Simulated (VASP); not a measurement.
Input of a VASP 6.6.1 run:

File INCAR:

```
SYSTEM = W18Se36F
PREC = Accurate
ENCUT = 520
EDIFF = 1E-6
ISMEAR = -1
SIGMA = 0.01
LREAL = Auto
LASPH = .True.
NELM = 150
ALGO = Normal
ISIF = 2
LWAVE = .False.
LCHARG = .False.
ISPIN = 2
MAGMOM = 0.02 0.02 0.02 0.04 0.03 0.04 0.04 0.02 0.02 0.02 0.04 0.03 0.04 0.03 0.03 0.04 0.03 0.03 0.01 0 0 0.01 0 0 0.01 0.01 0 0 0.01 0 0.01 0.01 0 0 0.01 0 0 0.01 0 0.01 0 0 0 0.01 0 0 0 0 0.01 0 0 0 0 0 0.03
LORBIT = 11
NUPDOWN = 1.0
LMAXMIX = 4
GGA = PE
NBANDS = 274
```

File KPOINTS:

```
regular mesh
0
Gamma
  1 1 1
  0 0 0
```

Contents of POSCAR:

```
W18Se36F
1.0
    9.7497821400      0.0000000800      0.0000000000
   -4.8748911500      8.4435589800      0.0000000000
    0.0000000000      0.0000000000     12.8261208300
W Se F
18 36 1
Direct
    0.2227494476      0.1120979617      0.7477329302
    0.1121551616      0.2227256528      0.2523200305
    0.2226929169      0.4439935768      0.7478289921
    0.1099989070      0.5564080331      0.2557892207
    0.2208199906      0.7770917053      0.7479333114
    0.1101964849      0.8867932216      0.2557920651
    0.5563760037      0.1099115042      0.7442699404
    0.4440163848      0.2227090193      0.2523044159
    0.5545703257      0.4439981456      0.7477632706
    0.4439767638      0.5546029806      0.2522776395
    0.5566401411      0.7797656842      0.7442749772
    0.4459019922      0.8896587024      0.2521567258
    0.8868048489      0.1101667629      0.7443178493
    0.7771868132      0.2208508359      0.2521534951
    0.8896404051      0.4457690817      0.7479315387
    0.7798756268      0.5566425366      0.2558302562
    0.8895537243      0.7771578911      0.7479028167
    0.7771846882      0.8895525909      0.2521722989
    0.1061433817      0.2196880992      0.8759233944
    0.2227539063      0.1119797603      0.3837050904
    0.1119682841      0.2227262248      0.6163869175
    0.2197516675      0.1061073214      0.1241840454
    0.1114314284      0.5552479740      0.8789902607
    0.2226939663      0.4439810099      0.3837269484
    0.1110799284      0.5555262906      0.6174113053
    0.2197541026      0.4469216296      0.1241352100
    0.1114382250      0.8896254571      0.8789170650
    0.2248076613      0.7789429269      0.3850238243
    0.1110455038      0.8888490338      0.6173746410
    0.2211570307      0.7771498983      0.1236063766
    0.4469202484      0.2197536482      0.8758960447
    0.5556233703      0.1111543834      0.3826807932
    0.4439824681      0.2226576693      0.6163211046
    0.5553415550      0.1114899572      0.1211369066
    0.4469820883      0.5605798075      0.8759772495
    0.5547028912      0.4440633464      0.3836813187
    0.4439396089      0.5546359250      0.6163645148
    0.5606233882      0.4469920763      0.1241679248
    0.4455259346      0.8893462443      0.8765099479
    0.5556477671      0.7778351271      0.3826471525
    0.4419115420      0.8874785926      0.6150008664
    0.5553328485      0.7771729695      0.1211219539
    0.7770864688      0.2210628874      0.8765074032
    0.8889582084      0.1110878390      0.3826956362
    0.7789023275      0.2246824663      0.6150398316
    0.8896622463      0.1114320784      0.1211369163
    0.7771442048      0.5552316648      0.8789348093
    0.8875806231      0.4418744309      0.3850842079
    0.7778277499      0.5555345229      0.6174241481
    0.8894335005      0.4455185310      0.1235894600
    0.7772745744      0.8895057598      0.8765220219
    0.8877627996      0.7790961868      0.3850662842
    0.7790592445      0.8877595055      0.6149940544
    0.8895279511      0.7772316226      0.1235889707
    0.3333981954      0.3333376587      0.0001591706
```

Potentials or basis: VASP PAW PBE potentials, release 64 (W_sv, Se, F).

Run with:

```sh
$ cat potpaw_PBE.64/W_sv/POTCAR potpaw_PBE.64/Se/POTCAR potpaw_PBE.64/F/POTCAR > POTCAR
$ mpirun -np 1 vasp_gam > vasp.out
```

Question: Estimate the pressure.

Answer: 8.6 GPa.

Question: Estimate the largest force.

Answer: 0.061 eV/Å.

Stress tensor (GPa, compression positive):
```
9.22 0.00 0.00
0.00 9.21 0.00
0.00 0.00 7.42
```

Caveat: the k points lie up to 0.74 Å⁻¹ apart; the total moment is fixed, so each spin has its own Fermi level and the state may be an excited one.

The PBE single point behind this (55 atoms in its input) took 22 min of wall time on one MPI rank of Intel Xeon (Emerald Rapids). The host was shared with other jobs, which can slow a run.
